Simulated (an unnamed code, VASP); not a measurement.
## One calculation of BaHfO3, two programs

INCAR

```
  PREC = Accurate
  ENCUT = 520
  EDIFF = 1E-6
  ISMEAR = 0
  SIGMA = 0.1
  LREAL = F
  LASPH = T
  NELM = 80
  ALGO = Normal
  ISIF = 2
  LWAVE = F
  LCHARG = T
  GGA = PE
  LELF = T
  LVHAR = T
  NBANDS = 27
```

The input KPOINTS:

```
regular mesh
0
Gamma
  4 4 4
```

The input POSCAR:

```
BaHfO3
1.0
    4.1698367400      0.0000000000      0.0000000000
    0.0000000000      4.1698367400      0.0000000000
    0.0000000000      0.0000000000      4.1698367400
Ba Hf O
1 1 3
Direct
    0.5000000000      0.5000000000      0.5000000000
    0.0000000000      0.0000000000      0.0000000000
    0.0000000000      0.5000000000      0.0000000000
    0.5000000000      0.0000000000      0.0000000000
    0.0000000000      0.0000000000      0.5000000000
```

Input for the unnamed code:

```yaml
crystal:
  lattice:
    - [4.16983674, 0.0, 0.0]
    - [0.0, 4.16983674, 0.0]
    - [0.0, 0.0, 4.16983674]
  atoms:
    - { symbol: Ba, position: [0.5, 0.5, 0.5] }
    - { symbol: Hf, position: [0.0, 0.0, 0.0] }
    - { symbol: O, position: [0.0, 0.5, 0.0] }
    - { symbol: O, position: [0.5, 0.0, 0.0] }
    - { symbol: O, position: [0.0, 0.0, 0.5] }
basis:
  ecutwfc: 420
kpoints:
  mp_grid: { grid: [4, 4, 4] }
hamiltonian:
  xc: pbe
  pseudopotentials: { kind: paw, paw: { folder: soft_1 } }
scf:
  occupations: { method: gaussian, width: 0.1 }
output:
  forces: true
  stress: true
  eigenvalues: true
```

Alike in both runs: task single point; functional PBE; k mesh 4 × 4 × 4; occupations gaussian, width 0.1 eV; no spin polarisation.

|  | VASP | unnamed code |
| --- | --- | --- |
| version | VASP 6.6.1 | unnamed code |
| potentials or method | VASP PAW PBE potentials, release 64 (Ba_sv, Hf_pv, O) | scalar-relativistic, plane waves, PAW |
| plane-wave cutoff (eV) | 520 | 420 |
| valence electrons in the cell | 38 | 54 |

|  | VASP | unnamed code | unnamed code less VASP |
| --- | --- | --- | --- |
| gap on the k mesh at the Fermi level (eV) | 3.58 | 3.67 | +0.093 |
| least direct gap on the mesh (eV) | 3.80 | 3.77 | -0.023 |
| pressure (GPa) | 3.8 | 4.4 | +0.58 |

The functional is the same, so the differences come from potentials, cutoffs and numerics. VASP's potentials hold 38 valence electrons a cell and the unnamed code's 54, so a difference there can come from the potentials and not from the codes.

Spin-orbit coupling is off throughout.

Time and hardware:

|  | unnamed code | VASP |
| --- | --- | --- |
| wall time | 1.1 s | not given |
| run on | 4 threads | 1 core |
| processor | Intel Xeon Platinum 8488C (Sapphire Rapids) | Intel Xeon 8259CL |
| launch command | `dft run input.yaml --threads 4 --pin off --max-ram 12288MiB --backend cpu --events-out ev --progress --plain --runs-dir out` | `mpirun -np 1 vasp_std > vasp.out` |

Each time is that of a single run on a host shared with other jobs, which can slow it. A run may also have computed things that aren't shown. The unnamed code was a development build. These times show the scale of the cost.
